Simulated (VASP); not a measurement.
Input of a VASP 6.6.1 run:

File INCAR:

```
PREC     = Accurate       # precision mode
ENCUT    = 400            # plane-wave cutoff, eV
EDIFF    = 1E-6           # SCF threshold, eV
ISMEAR   = -1             # smearing method
SIGMA    = 0.02           # smearing width, eV
LREAL    = False          # projectors in reciprocal space
LASPH    = True           # aspherical terms in the spheres
NELM     = 120            # most SCF steps
ALGO     = Normal         # electronic algorithm
ISIF     = 2              # what is computed and relaxed
LWAVE    = False          # write WAVECAR
LCHARG   = False          # write CHGCAR
GGA      = PE             # functional
IVDW     = 12             # dispersion correction
NELECT   = 64.0         
NBANDS   = 52             # bands
GGA_COMPAT= False
```

Contents of KPOINTS:

```
Automatic mesh
0
Gamma
  2 2 2
```

File POSCAR:

```
TiSi16
1.0
    0.0000000000      5.4300000000      5.4300000000
    5.4300000000      0.0000000000      5.4300000000
    5.4300000000      5.4300000000      0.0000000000
Si Ti
16 1
Direct
    0.0122104052     -0.0015654696     -0.0029905157
    0.1351865562      0.1229521179      0.1200604052
    0.0122303867     -0.0011346225      0.4906464088
    0.1335408840      0.1175556169      0.6237440147
    0.0121126151      0.4934542357     -0.0031940147
    0.1326198895      0.6253534070      0.1175664825
   -0.0002415285      0.5003604972      0.4998395028
    0.1330987109      0.6258561694      0.6235425414
    0.5057749540     -0.0009379374     -0.0030753223
    0.6388767956      0.1178633517      0.1181342541
    0.5153469613     -0.0170670350      0.5000248619
    0.6388023020      0.1187271639      0.6235558932
    0.5148031308      0.5009173112     -0.0156193370
    0.6388419890      0.6261110497      0.1175705341
    0.5150435543      0.5020120626      0.4993371087
    0.6373408840      0.6198587477      0.6219657459
    0.3866113260      0.3709941989      0.3712496317
```

Potentials or basis: VASP PAW PBE potentials, release 64 (Si, Ti_sv).

Run with:

```console
$ cat potpaw_PBE.64/Si/POTCAR potpaw_PBE.64/Ti_sv/POTCAR > POTCAR
$ mpirun -np 1 vasp_std > vasp.out
```

Predict the largest force.

1.322 eV/Å.

Estimate the dispersion energy per atom.

-0.343 eV.

Forces on the atoms (eV/Å):
```
Si  -0.228 -0.254 -0.229
Si   0.001 -0.005  0.001
Si   0.250  0.222 -0.239
Si   0.025 -0.012  0.240
Si   0.233 -0.247  0.230
Si  -0.001  0.253 -0.007
Si   0.764 -0.750 -0.775
Si  -0.248 -0.002 -0.021
Si  -0.238  0.222  0.249
Si   0.239 -0.015  0.029
Si  -0.729  0.758 -0.726
Si   0.008 -0.225  0.011
Si  -0.779 -0.747  0.759
Si  -0.024 -0.001 -0.246
Si   0.735  0.779  0.731
Si   0.006 -0.021  0.006
Ti  -0.013  0.044 -0.012
```

Caveat: the k points lie up to 0.50 Å⁻¹ apart, too coarse for converged energies and pressures of a metal; the cell carries a net charge on a neutralising background, which shifts energy and pressure.

Cost: the PBE+D3(BJ) single point behind this (17 atoms in its input) took 2.4 min (wall time) on one MPI rank of Intel Xeon (Emerald Rapids). The host was shared with other jobs.
